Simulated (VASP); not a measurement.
# Ir in VASP: a series of runs, part 2 of 3

VASP 6.6.1.

### Step 4. Single point, PBEsol (atoms taken out)

INCAR reads:

```
ALGO     = Normal         # electronic algorithm
DIPOL    = 0.5 0.5 0.500
EDIFF    = 1E-6           # SCF threshold, eV
ENCUT    = 520            # plane-wave cutoff, eV
GGA      = PS             # functional
IDIPOL   = 3            
ISIF     = 2              # what is computed and relaxed
ISMEAR   = 0              # smearing method
LASPH    = True           # aspherical terms in the spheres
LCHARG   = False          # write CHGCAR
LDIPOL   = True         
LREAL    = False          # projectors in reciprocal space
LWAVE    = False          # write WAVECAR
NBANDS   = 26             # bands
NELM     = 80             # most SCF steps
PREC     = Accurate       # precision mode
SIGMA    = 0.1            # smearing width, eV
```

KPOINTS reads:

```
k-points
0
Gamma
  15 15 1
```

POSCAR reads:

```
Ir
1.0
    2.7083818992      0.0000000000      0.0000000000
   -1.3541909496      2.3455275278      0.0000000000
    0.0000000000      0.0000000000     21.6341536815
Ir
4
Direct
    0.6666666667      0.3333333333      0.3466740650
    0.3333333333      0.6666666667      0.4488913550
    0.0000000000      0.0000000000      0.5511086450
    0.6666666667      0.3333333333      0.6533259350
```

Potentials or basis: VASP PAW PBE potentials, release 64 (Ir).

Launch:

```sh
$ cat potpaw_PBE.64/Ir/POTCAR > POTCAR
$ mpirun -np 1 vasp_std > vasp.out
```

OUTCAR:

```text
EDIFF = 1E-6
   ENCUT = 520
   GGA = PS
   ISIF = 2
   ISMEAR = 0
   LASPH = True
   LREAL = False
   NELM = 80
   PREC = Accurate

 ion  position               nearest neighbor table
   1  0.667  0.333  0.347-   2 2.71   2 2.71   2 2.71
   2  0.333  0.667  0.449-   1 2.71   3 2.71   1 2.71   3 2.71   3 2.71   1 2.71
   3  0.000  0.000  0.551-   2 2.71   4 2.71   2 2.71   4 2.71   4 2.71   2 2.71
   4  0.667  0.333  0.653-   3 2.71   3 2.71   3 2.71

  LATTYP: Found a hexagonal cell.
 ALAT       =     2.7083818992
 C/A-ratio  =     7.9878519672

  Lattice vectors:

 A1 = (   2.7083818992,   0.0000000000,   0.0000000000)
 A2 = (  -1.3541909496,   2.3455275278,   0.0000000000)
 A3 = (   0.0000000000,   0.0000000000,  21.6341536815)

Analysis of symmetry for initial positions (statically):
=====================================================================
 Subroutine PRICEL returns:
 Original cell was already a primitive cell.

 Routine SETGRP: Setting up the symmetry group for a
 hexagonal supercell.

 Subroutine GETGRP returns: Found 12 space group operations
 (whereof  6 operations were pure point group operations)
 out of a pool of 24 trial point group operations.

The static configuration has the point symmetry C_3v.
 The point group associated with its full space group is D_3d.

Analysis of symmetry for dynamics (positions and initial velocities):
=====================================================================
 Subroutine PRICEL returns:
 Original cell was already a primitive cell.

 Routine SETGRP: Setting up the symmetry group for a
 hexagonal supercell.

 Subroutine GETGRP returns: Found 12 space group operations
 (whereof  6 operations were pure point group operations)
 out of a pool of 24 trial point group operations.

The dynamic configuration has the point symmetry C_3v.
 The point group associated with its full space group is D_3d.
[... 125 lines left out ...]
  Fermi-wavevector in a.u.,A,eV,Ry     =   1.047480  1.979449 14.928494  1.097213
  Thomas-Fermi vector in A             =   2.182361
   LORBIT       =      0    0 simple, 1 ext, 2 COOP (PROOUT), +10 PAW based schemes
   GGA     = PS    functional components
   LHFCALC =     F    Hartree Fock is set to
   AEXX    =    0.0000 exact exchange contribution
   IVDW    =     0    specifies the selected vdW correction
   LEPSILON=     F    determine dielectric tensor
   LRPA    =     F    only Hartree local field effects (RPA)
 non-spin polarized calculation
 Gauss-broadening in eV      SIGMA  =   0.10
  energy-cutoff  :      520.00
  volume of cell :      137.43
 maximum number of plane-waves:      3747
   NGX = 11   NGY = 11   NGZ = 81

 number of electron      35.9999999 magnetization

 dipolmoment           0.000000      0.000000     -0.000000 electrons x Angstroem

 Free energy of the ion-electron system (eV)
  ---------------------------------------------------
  ext. energy  EPLUGINS =         0.00000000
  ---------------------------------------------------
  free energy    TOTEN  =       -37.19179853 eV

  energy without entropy =      -37.16947928  energy(sigma->0) =      -37.18063891

 E-fermi :   0.8846     XC(G=0):  -6.7178

 val. band max:        0.8718724255   @ k =   0.3333   0.0000   0.0000
 cond. band min:       0.9229809087   @ k =   0.2667   0.0667   0.0000
 fundamental gap:      0.0511084832
 Fermi energy:         0.8845623127

 k-point     1 :       0.0000    0.0000    0.0000
  band No.  band energies     occupation
      1      -9.7699      2.00000
      2      -8.2814      2.00000
      3      -7.0522      2.00000
      4      -7.0200      2.00000
      5      -3.2211      2.00000
      6      -3.0769      2.00000
[... 685 lines left out ...]
     25       7.9295      0.00000
     26       7.9951      0.00000

 [... further k-points ...]

------------------------ aborting loop because EDIFF is reached ----------------------------------------

 vacuum level on the upper side and lower side of the slab       (xc-potential included)        -0.323        -0.312

  FORCE on cell =-STRESS in cart. coord.  units (eV):
  Direction    XX          YY          ZZ          XY          YZ          ZX
  --------------------------------------------------------------------------------------
  -------------------------------------------------------------------------------------
  Total       -4.6468262     -4.6468262     -2.9184462      0.0000000      0.0000000      0.0000000
  in kB      -54.1722238    -54.1722238    -34.0229469      0.0000000      0.0000000      0.0000000
  external PRESSURE =     -47.4557982 kB  Pullay stress =       0.0000000 kB

 VOLUME and BASIS-vectors are now :
 -----------------------------------------------------------------------------
  energy-cutoff  :      520.00
  volume of cell :      137.43
      direct lattice vectors                 reciprocal lattice vectors
     2.708381899  0.000000000  0.000000000     0.369224148  0.213171661  0.000000000
    -1.354190950  2.345527528  0.000000000     0.000000000  0.426343323  0.000000000
     0.000000000  0.000000000 21.634153681     0.000000000  0.000000000  0.046223209

 POSITION                                       TOTAL-FORCE (eV/Angst)
 -----------------------------------------------------------------------------------
      1.35419      0.78184      7.50000         0.000000     -0.000000      0.475268
     -0.00000      1.56369      9.71138        -0.000000      0.000000     -0.118584
      0.00000      0.00000     11.92277         0.000000     -0.000000      0.118584
      1.35419      0.78184     14.13415        -0.000000      0.000000     -0.475268
 -----------------------------------------------------------------------------------
    total drift:                                0.000000     -0.000000     -0.000024

  FREE ENERGIE OF THE ION-ELECTRON SYSTEM (eV)
  ---------------------------------------------------
  free  energy   TOTEN  =       -37.1917985309 eV

  energy  without entropy=      -37.1694792842  energy(sigma->0) =      -37.18063891

 vacuum level on the upper side and lower side of the slab         6.262         6.263
```

OSZICAR:

```text
N       E                     dE             d eps       ncg     rms          rms(c)
DAV:   1     0.355904550148E+03    0.35590E+03   -0.15015E+04  1404   0.121E+03
DAV:   2    -0.145533864703E+02   -0.37046E+03   -0.33566E+03  1426   0.370E+02
DAV:   3    -0.389171128976E+02   -0.24364E+02   -0.23135E+02  1872   0.970E+01
[... 14 lines left out ...]
DAV:  18    -0.371917904027E+02   -0.43988E-05   -0.18327E-06  1068   0.711E-03    0.102E-02
DAV:  19    -0.371917922780E+02   -0.18753E-05   -0.11263E-06  1118   0.113E-02    0.232E-03
DAV:  20    -0.371917953530E+02   -0.30750E-05   -0.53599E-07  1000   0.486E-03    0.130E-03
DAV:  21    -0.371917978974E+02   -0.25444E-05   -0.12261E-07   970   0.296E-03    0.226E-03
DAV:  22    -0.371917985309E+02   -0.63348E-06   -0.17701E-08   788   0.697E-04
   1 F= -.37191799E+02 E0= -.37180639E+02  d E =-.223192E-01
```

stdout:

```text
POSCAR found type information on POSCAR Ir
 POSCAR found :  1 types and       4 ions
 scaLAPACK will be used
 -----------------------------------------------------------------------------
|                                                                             |
|                                                                             |
|     You enforced a specific xc type in the INCAR file but a different       |
|     I HOPE YOU KNOW WHAT YOU ARE DOING!                                     |
|                                                                             |
 -----------------------------------------------------------------------------

 LDA part: xc-table for (Slater+PW92), standard interpolation
 POSCAR, INCAR and KPOINTS ok, starting setup
 FFT: planning ... GRIDC
 FFT: planning ... GRID_SOFT
 FFT: planning ... GRID
 WAVECAR not read
 entering main loop
```

Wall time 2.1 min (1 thread of Intel Xeon Platinum 8259CL at 2.50GHz (Skylake/Cascade Lake), shared host); peak memory 0.27 GiB.

What came out:

* Free energy: -37.1918 eV
* Largest force: 0.475 eV/Å
* Band gap on the k mesh: zero (bands 18 and 19 overlap by 2.18 eV)

Forces on the atoms (eV/Å):
```
Ir   0.000  0.000  0.475
Ir   0.000  0.000 -0.119
Ir   0.000  0.000  0.119
Ir   0.000  0.000 -0.475
```

Caveat: the cell differs from its parent crystal (atoms taken out); the PAW data sets were made with another functional, which shifts forces and pressure a little; spin-orbit coupling is left out, which moves the levels of the heavy elements.

(Part 2 of 3 ends here.)

The gap in the log of VASP goes by the Fermi energy; the results here count the filled bands.